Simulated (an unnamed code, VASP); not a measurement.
## Two plane-wave programs on C

The input INCAR:

```
  PREC = Accurate
  ENCUT = 600
  EDIFF = 1E-6
  ISMEAR = 0
  SIGMA = 0.1
  LREAL = False
  LASPH = True
  NELM = 80
  ALGO = Normal
  ISIF = 3
  LWAVE = False
  LCHARG = False
  GGA = PE
  IBRION = 2
  NSW = 90
  EDIFFG = -0.04
```

The input KPOINTS:

```
regular mesh
0
Gamma
  8 8 8
```

The input POSCAR:

```
C
1.0
    0.0000000000      1.7898390965      1.7898390965
    1.7898390965      0.0000000000      1.7898390965
    1.7898390965      1.7898390965      0.0000000000
C
1
Direct
    0.0000000000      0.0000000000      0.0000000000
```

Input for the unnamed code:

```yaml
crystal:
  lattice:
    - [0.0, 1.7898390965, 1.7898390965]
    - [1.7898390965, 0.0, 1.7898390965]
    - [1.7898390965, 1.7898390965, 0.0]
  atoms:
    - { symbol: C, position: [0.0, 0.0, 0.0] }
basis:
  ecutwfc: 420
kpoints:
  mp_grid: { grid: [8, 8, 8] }
hamiltonian:
  xc: pbe
scf:
  occupations: { method: gaussian, width: 0.1 }
  lower_state_search: "off"
output:
  forces: true
  stress: true
  eigenvalues: true
relax:
  adjacent_minimum: "off"
  f_tol: 0.04
  max_steps: 70
  cell: { stress_tol: 0.4 }
```

Alike in both runs: task relaxation of cell and atoms; functional PBE; k mesh 8 × 8 × 8; occupations gaussian, width 0.1 eV; no spin polarisation.

|  | VASP | unnamed code |
| --- | --- | --- |
| version | VASP 6.6.1 | unnamed code |
| potentials or method | VASP PAW PBE potentials, release 64 (C), cutoff 600 eV | scalar-relativistic, plane waves, PAW |
| valence electrons in the cell | 4 | 4 |

VASP gave:

- gap on the k mesh at the Fermi level, each at its own relaxed structure (eV): none
- relaxed volume (Å³/atom): 7.46
- relaxed cell length with the largest relative difference (Å): 2.194

Q: Which values does the unnamed code return?

A: gap on the k mesh at the Fermi level, each at its own relaxed structure (eV): none; relaxed volume (Å³/atom): 7.49; relaxed cell length with the largest relative difference (Å): 2.196.

A gap of «none» marks a metal or a gap that the smearing closes.

The k mesh is coarse, so the values compare programs but aren't converged. Noted on VASP's run: the volume moved by over 15 %.
